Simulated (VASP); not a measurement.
# Sn3TeW (P6/mmm) in VASP: single point with PBE

Aim: the single point of Sn3TeW with PBE.

All numbers are computed with VASP 6.6.1; they aren't measurements. Logs are shortened: lines on timing, memory, paths and dates and some standing lists are left out, and cuts for length are marked.

### Step 1. The cell of the first run

It takes space group P6/mmm (No. 191, hexagonal). Conventional cell: a = 6.462 Å, b = 6.462 Å, c = 4.987 Å, α = 90.00°, β = 90.00°, γ = 120.00°. Within 4.3 Å of Sn (site symmetry mmm) lie 4 Sn at 3.23 Å and 2 Te at 3.23 Å and 4 W at 4.08 Å. Te (site symmetry 6/mmm) has 2 W at 2.49 Å and 6 Sn at 3.23 Å within 3.3 Å. Within 3.3 Å of W (site symmetry 6/mmm) lie 2 Te at 2.49 Å.

### Step 2. Single point, PBE

File POSCAR:

```
Sn3TeW
1.0
    6.4619446225      0.0000000000      0.0000000000
   -3.2309723113      5.5962082009      0.0000000000
    0.0000000000      0.0000000000      4.9872265698
Sn Te W
3 1 1
Direct
    0.5000000000      0.0000000000      0.0000000000
    0.0000000000      0.5000000000      0.0000000000
    0.5000000000      0.5000000000      0.0000000000
    0.0000000000      0.0000000000      0.0000000000
    0.0000000000      0.0000000000      0.5000000000
```

File INCAR.step1:

```
ALGO = Normal
EDIFF = 1E-6
ENCUT = 400
GGA = PE
GGA_COMPAT = F
ISIF = 2
ISMEAR = 0
LASPH = T
LCHARG = T
LMAXMIX = 4
LORBIT = 11
LREAL = F
LWAVE = F
NBANDS = 39
NEDOS = 2001
NELM = 120
PREC = Accurate
SIGMA = 0.1
```

File KPOINTS.step1:

```
k-points
0
Gamma
  6 6 8
```

File INCAR.step2:

```
ALGO = Normal
EDIFF = 1E-6
ENCUT = 400
GGA = PE
GGA_COMPAT = F
ICHARG = 11
ISIF = 2
ISMEAR = -5
LASPH = T
LCHARG = F
LMAXMIX = 4
LORBIT = 11
LREAL = F
LWAVE = F
NBANDS = 39
NEDOS = 1001
NELM = 120
PREC = Accurate
SIGMA = 0.1
```

File KPOINTS.step2:

```
k-points
0
Gamma
  9 9 12
```

Potentials or basis: VASP PAW PBE potentials, release 64 (Sn_d, Te, W_sv).

Command:

```sh
cat potpaw_PBE.64/Sn_d/POTCAR potpaw_PBE.64/Te/POTCAR potpaw_PBE.64/W_sv/POTCAR > POTCAR
cp INCAR.step1 INCAR
cp KPOINTS.step1 KPOINTS
mpirun -np 1 vasp_std > vasp.out
cp INCAR.step2 INCAR
cp KPOINTS.step2 KPOINTS
mpirun -np 1 vasp_std > vasp.out
```

OUTCAR:

```text
EDIFF = 1E-6
   ENCUT = 400
   GGA = PE
   ICHARG = 11
   ISIF = 2
   ISMEAR = -5
   LASPH = T
   LORBIT = 11
   LREAL = F
   NELM = 120
   PREC = Accurate

 ion  position               nearest neighbor table
   1  0.500  0.000  0.000-   2 3.23   2 3.23   3 3.23   3 3.23   4 3.23   4 3.23
   2  0.000  0.500  0.000-   1 3.23   1 3.23   4 3.23   4 3.23   3 3.23   3 3.23
   3  0.500  0.500  0.000-   4 3.23   4 3.23   1 3.23   1 3.23   2 3.23   2 3.23
   4  0.000  0.000  0.000-   5 2.49   5 2.49   3 3.23   3 3.23   2 3.23   2 3.23   1 3.23   1 3.23

   5  0.000  0.000  0.500-   4 2.49   4 2.49

  LATTYP: Found a hexagonal cell.
 ALAT       =     6.4619446225
 C/A-ratio  =     0.7717841704

  Lattice vectors:

 A1 = (   6.4619446225,   0.0000000000,   0.0000000000)
 A2 = (  -3.2309723113,   5.5962082009,   0.0000000000)
 A3 = (   0.0000000000,   0.0000000000,   4.9872265698)

Analysis of symmetry for initial positions (statically):
=====================================================================
 Subroutine PRICEL returns:
 Original cell was already a primitive cell.

 Routine SETGRP: Setting up the symmetry group for a
 hexagonal supercell.

 Subroutine GETGRP returns: Found 24 space group operations
 (whereof 24 operations were pure point group operations)
 out of a pool of 24 trial point group operations.

The static configuration has the point symmetry D_6h.

Analysis of symmetry for dynamics (positions and initial velocities):
=====================================================================
 Subroutine PRICEL returns:
 Original cell was already a primitive cell.

 Routine SETGRP: Setting up the symmetry group for a
 hexagonal supercell.

 Subroutine GETGRP returns: Found 24 space group operations
 (whereof 24 operations were pure point group operations)
 out of a pool of 24 trial point group operations.

The dynamic configuration has the point symmetry D_6h.

 Subroutine INISYM returns: Found 24 space group operations
 (whereof 24 operations are pure point group operations),
 and found     1 'primitive' translations

----------------------------------------------------------------------------------------

                                     Primitive cell

  volume of cell :     180.3500

  direct lattice vectors                    reciprocal lattice vectors
     6.461944622  0.000000000  0.000000000     0.154752177  0.089346211  0.000000000
    -3.230972311  5.596208201  0.000000000     0.000000000  0.178692422  0.000000000
     0.000000000  0.000000000  4.987226570     0.000000000  0.000000000  0.200512246

  length of vectors
     6.461944622  6.461944622  4.987226570     0.178692422  0.178692422  0.200512246

  position of ions in fractional coordinates (direct lattice)
     0.500000000  0.000000000  0.000000000
     0.000000000  0.500000000  0.000000000
     0.500000000  0.500000000  0.000000000
     0.000000000  0.000000000  0.000000000
     0.000000000  0.000000000  0.500000000

  ion indices of the primitive-cell ions
   primitive index   ion index
                 1           1
                 2           2
                 3           3
                 4           4
                 5           5

----------------------------------------------------------------------------------------

 KPOINTS: k-points

Automatic generation of k-mesh.
 Grid dimensions read from file:
 generate k-points for:    9    9   12

 Generating k-lattice:

  Cartesian coordinates                     Fractional coordinates (reciprocal lattice)
     0.017194686  0.009927357  0.000000000     0.111111111 -0.000000000  0.000000000
     0.000000000  0.019854714  0.000000000     0.000000000  0.111111111  0.000000000
     0.000000000  0.000000000  0.016709354     0.000000000  0.000000000  0.083333333

  Length of vectors
     0.019854714  0.019854714  0.016709354

  Shift w.r.t. Gamma in fractional coordinates (k-lattice)
     0.000000000  0.000000000  0.000000000

 TETIRR: Found    984 inequivalent tetrahedra from     5832

 Subroutine IBZKPT returns following result:
 ===========================================

 Found     84 irreducible k-points:

 Following reciprocal coordinates:
            Coordinates               Weight
  0.000000  0.000000  0.000000      1.000000
  0.111111  0.000000  0.000000      6.000000
  0.222222  0.000000  0.000000      6.000000
  0.333333 -0.000000  0.000000      6.000000
  0.444444  0.000000  0.000000      6.000000
  0.111111  0.111111  0.000000      6.000000
[... 16 lines left out ...]
  0.333333  0.222222  0.083333     24.000000
  0.333333  0.333333  0.083333      4.000000
 [... further k-points ...]
   k-points           NKPTS =     84   k-points in BZ     NKDIM =     84   number of bands    NBANDS=     39
   number of dos      NEDOS =   1001   number of ions     NIONS =      5
   total plane-waves  NPLWV =  63504
   dimension x,y,z NGX =    42 NGY =   42 NGZ =   36
   dimension x,y,z NGXF=    84 NGYF=   84 NGZF=   72
   ions per type =               3   1   1
   NGX,Y,Z   is equivalent  to a cutoff of  10.81, 10.81, 12.00 a.u.
   NGXF,Y,Z  is equivalent  to a cutoff of  21.61, 21.61, 24.00 a.u.
 SYSTEM =  unknown system
   PREC   = accura    normal or accurate (medium, high low for compatibility)
   ISTART =      0    job   : 0-new  1-cont  2-samecut
   ICHARG =     11    charge: 1-file 2-atom 10-const
   ISPIN  =      1    spin polarized calculation?
   LNONCOLLINEAR =      F non collinear calculations
   LSORBIT =      F    spin-orbit coupling
   LASPH  =      T    aspherical Exc in radial PAW
   ENCUT  =  400.0 eV  29.40 Ry    5.42 a.u.  10.54 10.54  8.13*2*pi/ulx,y,z
   NELM   =    120;   NELMIN=  2; NELMDL=  0     # of ELM steps
   EDIFF  = 0.1E-05   stopping-criterion for ELM
   LREAL  =      F    real-space projection
   EDIFFG = 0.1E-04   stopping-criterion for IOM
   NSW    =      0    number of steps for IOM
   IBRION =     -1    ionic relax: 0-MD 1-quasi-New 2-CG
   NFREE  =      0    steps in history (QN), initial steepest desc. (CG)
   ISIF   =      2    stress and relaxation
   ISYM   =      2    0-nonsym 1-usesym 2-fastsym
   POTIM  = 0.5000    time-step for ionic-motion
   TEBEG  =    0.0;   TEEND  =   0.0 temperature during run
   PSTRESS=    0.0 pullay stress
   NELECT =      62.0000    total number of electrons
   NUPDOWN=      -1.0000    fix difference up-down
   EMIN   =  10.00;   EMAX   =-10.00  energy-range for DOS
   EFERMI =   0.00;   METHOD = LEGACY
   ISMEAR =    -5;   SIGMA  =   0.10  broadening in eV -4-tet -1-fermi 0-gaus
   EFERMI_NEDOS =   21; number of points for ismear=-14 and -15
   IALGO  =     38    algorithm
   IMIX   =      4    mixing-type and parameters
     AMIX     =   0.40;   BMIX     =  1.00
     AMIX_MAG =   1.60;   BMIX_MAG =  1.00
  volume/ion in A,a.u.               =      36.07       243.41
  Fermi-wavevector in a.u.,A,eV,Ry     =   1.146833  2.167199 17.894720  1.315225
  Thomas-Fermi vector in A             =   2.283515
   LORBIT       =     11    0 simple, 1 ext, 2 COOP (PROOUT), +10 PAW based schemes
   GGA     = PE    functional components
   LHFCALC =     F    Hartree Fock is set to
   AEXX    =    0.0000 exact exchange contribution
   IVDW    =     0    specifies the selected vdW correction
   LEPSILON=     F    determine dielectric tensor
   LRPA    =     F    only Hartree local field effects (RPA)
 non-spin polarized calculation
 Fermi weights with tetrahedron method with Bloechl corrections
  energy-cutoff  :      400.00
  volume of cell :      180.35
 maximum number of plane-waves:      3301
 NGX is ok and might be reduce to    42

 number of electron      62.0000005 magnetization

 Free energy of the ion-electron system (eV)
  ---------------------------------------------------
  ext. energy  EPLUGINS =         0.00000000
  ---------------------------------------------------
  free energy    TOTEN  =       -20.64997181 eV

  energy without entropy =      -20.64997181  energy(sigma->0) =      -20.64997181

 E-fermi :   4.6280     XC(G=0):  -8.8292

 val. band max:        4.6654865900   @ k =   0.3333   0.1111   0.5000
 cond. band min:       4.6132243987   @ k =   0.4444   0.0000   0.2500
 fundamental gap:     -0.0522621913
 Fermi energy:         4.6279594323

 k-point     1 :       0.0000    0.0000    0.0000
  band No.  band energies     occupation
      1     -69.3958      2.00000
      2     -33.6820      2.00000
      3     -33.6061      2.00000
      4     -33.6061      2.00000
      5     -17.0125      2.00000
      6     -17.0102      2.00000
[... 31 lines left out ...]
     38       7.3087      0.00000
     39       9.0208      0.00000

 k-point     2 :       0.1111    0.0000    0.0000
  band No.  band energies     occupation
      1     -69.3958      2.00000
      2     -33.6820      2.00000
      3     -33.6061      2.00000
      4     -33.6061      2.00000
      5     -17.0099      2.00000
      6     -17.0062      2.00000
[... 31 lines left out ...]
     38       7.2158      0.00000
     39       8.7058      0.00000

 k-point     3 :       0.2222    0.0000    0.0000
  band No.  band energies     occupation
      1     -69.3958      2.00000
      2     -33.6820      2.00000
      3     -33.6061      2.00000
      4     -33.6061      2.00000
      5     -17.0077      2.00000
      6     -16.9907      2.00000
[... 31 lines left out ...]
     38       7.0452      0.00000
     39       8.3876      0.00000

 k-point     4 :       0.3333   -0.0000    0.0000
  band No.  band energies     occupation
      1     -69.3958      2.00000
      2     -33.6820      2.00000
      3     -33.6061      2.00000
      4     -33.6061      2.00000
      5     -17.0056      2.00000
      6     -16.9710      2.00000
[... 31 lines left out ...]
     38       7.1495      0.00000
     39       7.9428      0.00000
[... 754 lines left out ...]
     38       6.9782      0.00000
     39       7.7656      0.00000

 k-point    23 :       0.3333    0.2222    0.0833
  band No.  band energies     occupation
      1     -69.3958      2.00000
      2     -33.6813      2.00000
      3     -33.6060      2.00000
      4     -33.6060      2.00000
      5     -16.9857      2.00000
      6     -16.9506      2.00000
[... 31 lines left out ...]
     38       7.0364      0.00000
     39       7.6454      0.00000

 k-point    24 :       0.3333    0.3333    0.0833
  band No.  band energies     occupation
      1     -69.3958      2.00000
      2     -33.6813      2.00000
      3     -33.6060      2.00000
      4     -33.6060      2.00000
      5     -16.9761      2.00000
      6     -16.9447      2.00000
[... 31 lines left out ...]
     38       7.5436      0.00000
     39       7.5453      0.00000

 [... further k-points ...]

------------------------ aborting loop because EDIFF is reached ----------------------------------------

  FORCE on cell =-STRESS in cart. coord.  units (eV):
  Direction    XX          YY          ZZ          XY          YZ          ZX
  --------------------------------------------------------------------------------------
  -------------------------------------------------------------------------------------
  Total       -0.3155641     -0.3155641     -0.1770648      0.0000000      0.0000000      0.0000000
  in kB       -2.8033802     -2.8033802     -1.5729924      0.0000000      0.0000000      0.0000000
  external PRESSURE =      -2.3932509 kB  Pullay stress =       0.0000000 kB

 VOLUME and BASIS-vectors are now :
 -----------------------------------------------------------------------------
  energy-cutoff  :      400.00
  volume of cell :      180.35
      direct lattice vectors                 reciprocal lattice vectors
     6.461944622  0.000000000  0.000000000     0.154752177  0.089346211  0.000000000
    -3.230972311  5.596208201  0.000000000     0.000000000  0.178692422  0.000000000
     0.000000000  0.000000000  4.987226570     0.000000000  0.000000000  0.200512246

 POSITION                                       TOTAL-FORCE (eV/Angst)
 -----------------------------------------------------------------------------------
      3.23097      0.00000      0.00000         0.000000      0.000000      0.000000
     -1.61549      2.79810      0.00000        -0.000000      0.000000      0.000000
      1.61549      2.79810      0.00000        -0.000000      0.000000      0.000000
      0.00000      0.00000      0.00000         0.000000      0.000000      0.000000
      0.00000      0.00000      2.49361         0.000000      0.000000      0.000000
 -----------------------------------------------------------------------------------
    total drift:                                0.000000      0.000000     -0.000000

  FREE ENERGIE OF THE ION-ELECTRON SYSTEM (eV)
  ---------------------------------------------------
  free  energy   TOTEN  =       -20.6499718093 eV

  energy  without entropy=      -20.6499718093  energy(sigma->0) =      -20.64997181

 total charge

# of ion       s       p       d       tot
------------------------------------------
    1        1.337   0.788   9.960  12.085
    2        1.337   0.788   9.960  12.085
    3        1.337   0.788   9.960  12.085
    4        1.383   2.008   0.126   3.517
    5        2.326   6.105   3.401  11.832
--------------------------------------------------
tot          7.719  10.477  33.407  51.603
```

Run time: 9.5 min. Hardware: 1 thread of Oxide Virtual Turin-like, shared host; peak memory 0.45 GiB.

What came out:

- Valence electrons inside the program's atomic spheres: Sn 12.09; Te 3.52; W 11.83

Caveat: spin-orbit coupling is left out, which moves the levels of the heavy elements.
